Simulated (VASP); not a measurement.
A run of VASP 6.6.1:

File INCAR:

```
  PREC = Accurate
  ENCUT = 600
  EDIFF = 1E-6
  ISMEAR = 0
  SIGMA = 0.1
  LREAL = F
  LASPH = T
  NELM = 120
  ALGO = Normal
  ISIF = 2
  LWAVE = F
  LCHARG = F
  GGA = PE
  NBANDS = 23
  GGA_COMPAT = F
```

File KPOINTS:

```
regular mesh
0
Gamma
  6 6 6
```

POSCAR

```
InGaO
1.0
    1.5760691809      0.9099439658      6.5764546050
   -1.5760691809      0.9099439658      6.5764546050
    0.0000000000     -1.8198879317      6.5764546050
In Ga O
1 1 1
Direct
    0.2066542754      0.2066542754      0.2066542754
    0.7398571589      0.7398571589      0.7398571589
    0.0334885658      0.0334885658      0.0334885658
```

Potentials or basis: VASP PAW PBE potentials, release 64 (In_d, Ga_d, O).

Launch:

```sh
$ cat potpaw_PBE.64/In_d/POTCAR potpaw_PBE.64/Ga_d/POTCAR potpaw_PBE.64/O/POTCAR > POTCAR
$ mpirun -np 1 vasp_std > vasp.out
```

Hardware: 1 thread of Intel(R) Xeon(R) Processor (Emerald Rapids), on a shared host.

Problem. How long does it take, and how much memory?

Solution. It took 3.7 min on 1 thread of Intel(R) Xeon(R) Processor (Emerald Rapids), with other jobs on the host, peak memory 0.44 GiB. Counts: scf iterations 14, k points 32.
